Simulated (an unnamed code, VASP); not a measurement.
## One calculation of Zr2Ge2W, two programs

Contents of INCAR:

```
  PREC = Accurate
  ENCUT = 520
  EDIFF = 1E-6
  ISMEAR = 0
  SIGMA = 0.1
  LREAL = F
  LASPH = T
  NELM = 60
  ALGO = Normal
  ISIF = 2
  LWAVE = F
  LCHARG = F
  GGA = PE
  NBANDS = 41
```

KPOINTS

```
Automatic mesh
0
Gamma
  6 6 4
```

File POSCAR:

```
Zr2Ge2W
1.0
    3.8715551300      0.0000000000      0.0000000000
   -1.9357775700      3.3528651000      0.0000000000
    0.0000000000      0.0000000000      7.4289080100
Zr Ge W
2 2 1
Direct
    0.0000000000      0.0000000000      0.2578266500
    0.0000000000      0.0000000000      0.7421733500
    0.3333333300      0.6666666700      0.5000000000
    0.6666666700      0.3333333300      0.5000000000
    0.0000000000      0.0000000000      0.0000000000
```

Input for the unnamed code:

```yaml
crystal:
  lattice:
    - [3.87155513, 0.0, 0.0]
    - [-1.93577757, 3.3528651, 0.0]
    - [0.0, 0.0, 7.42890801]
  atoms:
    - { symbol: Zr, position: [0.0, 0.0, 0.25782665] }
    - { symbol: Zr, position: [0.0, 0.0, 0.74217335] }
    - { symbol: Ge, position: [0.33333333, 0.66666667, 0.5] }
    - { symbol: Ge, position: [0.66666667, 0.33333333, 0.5] }
    - { symbol: W, position: [0.0, 0.0, 0.0] }
basis:
  ecutwfc: 420
kpoints:
  mp_grid: { grid: [6, 6, 4] }
hamiltonian:
  xc: pbe
scf:
  occupations: { method: gaussian, width: 0.1 }
  lower_state_search: "off"
output:
  forces: true
  stress: true
  eigenvalues: true
```

Alike in both runs: task single point; functional PBE; k mesh 6 × 6 × 4; occupations gaussian, width 0.1 eV; no spin polarisation.

|  | VASP | unnamed code |
| --- | --- | --- |
| version | VASP 6.6.1 | unnamed code |
| potentials or method | VASP PAW PBE potentials, release 64 (Zr_sv, Ge_d, W_sv) | scalar-relativistic, plane waves, PAW |
| plane-wave cutoff (eV) | 520 | 420 |
| valence electrons in the cell | 66 | 66 |

|  | VASP | unnamed code | unnamed code less VASP |
| --- | --- | --- | --- |
| gap on the k mesh at the Fermi level (eV) | none | none | - |
| rms of the force components (eV/Å) | 6.748 | 6.367 | -0.3808 |

Atom by atom the forces differ by 0.381 eV/Å (rms over components). A gap of «none» marks a metal or a gap that the smearing closes.

Neither program's run includes spin-orbit coupling.

Time and hardware:

- unnamed code: 10 s of wall time on 1 thread of an Intel Xeon at 2.5 GHz (Skylake/Cascade Lake), started by `dft run input.yaml --threads 1 --pin off --max-ram 2560MiB --backend cpu --events-out ev --progress --plain --runs-dir out`.

Each time is that of a single run on a shared host, so it is rough. A time includes anything else that the run computed. The unnamed code was a development build. These times show the scale of the cost.
